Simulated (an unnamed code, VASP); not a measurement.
## BAs in VASP and in the unnamed code

File POSCAR:

```
BAs
1.0
    3.3244573618      0.0000000000      0.0000000000
   -1.6622286809      2.8790645291      0.0000000000
    0.0000000000      0.0000000000      8.6370288605
B As
2 2
Direct
    0.3333333333      0.6666666667      0.2500000000
    0.6666666667      0.3333333333      0.7500000000
    0.6666666667      0.3333333333      0.2500000000
    0.3333333333      0.6666666667      0.7500000000
```

The input INCAR.step1:

```
SYSTEM = BAs
ALGO = Normal
EDIFF = 1E-5
ENCUT = 620
GGA = PE
GGA_COMPAT = .FALSE.
ISMEAR = 0
LASPH = .TRUE.
LCHARG = .FALSE.
LREAL = .FALSE.
LWAVE = .TRUE.
NBANDS = 26
NELM = 120
PREC = Accurate
SIGMA = 0.01
```

File INCAR.step2:

```
SYSTEM = BAs
ALGO = Normal
EDIFF = 1E-6
ENCUT = 620
GGA_COMPAT = .FALSE.
ISIF = 2
ISMEAR = 0
ISTART = 1
LASPH = .TRUE.
LCHARG = .FALSE.
LMIXTAU = .TRUE.
LREAL = .FALSE.
LWAVE = .FALSE.
METAGGA = R2SCAN
NBANDS = 26
NELM = 120
PREC = Accurate
SIGMA = 0.01
```

KPOINTS

```
k-points
0
G
  12 12 4
  0 0 0
```

Input for the unnamed code:

```yaml
crystal:
  lattice:
    - [3.3244573618, 0.0, 0.0]
    - [-1.6622286809, 2.8790645291, 0.0]
    - [0.0, 0.0, 8.6370288605]
  atoms:
    - { symbol: B, position: [0.3333333333, 0.6666666667, 0.25] }
    - { symbol: B, position: [0.6666666667, 0.3333333333, 0.75] }
    - { symbol: As, position: [0.6666666667, 0.3333333333, 0.25] }
    - { symbol: As, position: [0.3333333333, 0.6666666667, 0.75] }
kpoints:
  mp_grid: { grid: [12, 12, 4] }
  band_path:
    path:
      - [0.0, 0.0, 0.0]
      - [0.5, 0.0, 0.0]
      - [0.3333333333, 0.3333333333, 0.0]
      - [0.0, 0.0, 0.5]
      - [0.5, 0.0, 0.5]
      - [0.3333333333, 0.3333333333, 0.5]
      - [0.3666666667, 0.2666666667, 0.0]
      - [0.30599, 0.30599, 0.0]
    npoints: 1
hamiltonian:
  xc: r2scan
scf:
  occupations: { method: fixed }
  n_extra_bands: 5
output:
  forces: true
  stress: true
  eigenvalues: true
```

Change from the starting cell: hydrostatic strain -1.2%.

Alike in both runs: task single point; functional r2SCAN; k mesh 12 × 12 × 4; no spin polarisation.

```csv
,VASP,unnamed code
version,VASP 6.6.1,unnamed code
potentials or method,"VASP PAW PBE potentials, release 64 (B, As_d)","plane waves, PAW"
plane-wave cutoff (eV),620,500
occupations,"gaussian, width 0.01 eV",fixed
valence electrons in the cell,36,36
```

|  | VASP | unnamed code | unnamed code less VASP |
| --- | --- | --- | --- |
| gap on the k mesh at the Fermi level (eV) | 0.94 | 0.92 | -0.019 |
| pressure (GPa) | 3.6 | 3.5 | -0.10 |
| traceless stress, the component that is largest in VASP (GPa) | -3.56 | -3.40 | +0.166 |

VASP's potentials were made for PBE, not for r2SCAN.

Run times:

|  | VASP | unnamed code |
| --- | --- | --- |
| wall time | not given | 1.6 s |
| run on | 1 core | 4 threads |
| processor | AMD EPYC 7R13 (Zen 3) | AMD EPYC 9R45 (Zen 5) |
| launch command | `mpirun -np 1 vasp_std > vasp.out` | `dft run input.yaml --threads 4 --pin off --max-ram 3686MiB --backend cpu --events-out ev --progress --plain --runs-dir out` |

Each run was timed once on a shared host, so it is rough. A run may also have computed things that aren't shown. The unnamed code was a development build. These times show the scale of the cost.
